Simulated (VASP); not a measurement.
Wanted: the native input for a VASP 6.6.1 run.

```yaml
Task: relaxation of cell and atoms
Functional: PBE
Potentials_or_basis: VASP PAW PBE potentials, release 64 (K_sv, Ir)
Cutoff: 600 eV
k_mesh: 10 × 10 × 10
Occupations: gaussian, width 0.1 eV
Spin: no spin polarisation
Dipole_correction: no
Further_INCAR_settings: ALGO = Fast; EDIFF = 1e-06; IBRION = 2; EDIFFG = -0.01; NSW = 100; ISIF = 3
```

The structure of K2Ir lies in POSCAR:

```
K2Ir
1.0
    0.0000000000      3.8545410043      3.8545410043
    3.8545410043      0.0000000000      3.8545410043
    3.8545410043      3.8545410043      0.0000000000
K Ir
2 1
Direct
    0.2500000000      0.2500000000      0.2500000000
    0.7500000000      0.7500000000      0.7500000000
    0.0000000000      0.0000000000      0.0000000000
```

The input as run:

INCAR

```
ALGO = Fast ; EDIFF = 1E-6
EDIFFG = -0.01 ; ENCUT = 600
GGA = PE ; IBRION = 2
ISIF = 3 ; ISMEAR = 0
LASPH = True ; LCHARG = False
LREAL = False ; LWAVE = False
NELM = 80 ; NSW = 100
PREC = Accurate ; SIGMA = 0.1
```

KPOINTS

```
k-points
0
Gamma
  10 10 10
```

Potentials or basis: VASP PAW PBE potentials, release 64 (K_sv, Ir).

Command:

```console
$ cat potpaw_PBE.64/K_sv/POTCAR potpaw_PBE.64/Ir/POTCAR > POTCAR
$ mpirun -np 1 vasp_std > vasp.out
```

It gave:

```yaml
Relaxed_volume: 39.31 Å³/atom
Relaxed_cell: a = 5.505 Å, b = 5.505 Å, c = 5.505 Å, α = 60.00°, β = 60.00°, γ = 60.00°
Space_group_after_relaxing_to_0.1_Å: Fm-3m (No. 225)
Energy_gained_by_relaxing: 1.6 meV/atom
Ionic_steps: 5
Pressure_after_relaxing: 0.0 GPa
Band_gap_on_the_k_mesh: zero (an odd number of electrons rules out a gap without spin polarisation)
```

Caveat: spin-orbit coupling is left out, which moves the levels of the heavy elements.

Run time: 16 min on 1 thread of Oxide Virtual Turin-like Processor (shared host), peak memory 0.38 GiB.
